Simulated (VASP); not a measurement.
Runs of VASP 6.6.1 on Na. The structure is that of space group Fm-3m (No. 225), or close to it. The cells are those of the table. This isn't the form of Na at room conditions, which is bcc.

```csv
task,cell,gap on the mesh (eV),pressure (GPa)
single point,"a = 2.398 Å, angles 60.0°, 1 atom",none,(a)
single point,"a = 2.662 Å, angles 60.0°, 1 atom",none,47.9
relaxation of cell and atoms,"relaxed to 300 GPa from a = 2.255 Å, angles 60.0°, 1 atom",none,300.0
relaxation of cell and atoms,"relaxed to 48 GPa from a = 2.662 Å, angles 60.0°, 1 atom",none,48.0
relaxation of cell and atoms,"relaxed to 48 GPa from a = 2.398 Å, angles 60.0°, 1 atom",none,48.0
```

Alike in all rows: level LDA; potentials or basis VASP PAW LDA potentials, release 64 (Na_pv); no spin polarisation; k mesh 22 × 22 × 22; cutoff (eV) 500; smearing gaussian 0.1 eV.

Fill in the values left out.

(a) 120.1.

Caveats: the cell is relaxed towards a set pressure, so the run minimises the enthalpy, not the energy (at least some runs); the cell stands under pressure (at least some runs).

A gap of «none» marks levels without a gap at the run's occupations.

Wall-clock times: LDA single point (2 runs), 12 to 15 s each; LDA cell relaxation (3 runs), 22 s to 2.9 min each. They ran on one MPI rank of AMD EPYC (Zen 3) or Intel Xeon 8481C. Launch command: `mpirun -np 1 vasp_std > vasp.out`. The times give a sense of scale, and aren't a controlled comparison. The hosts were shared with other jobs, which can slow a run.
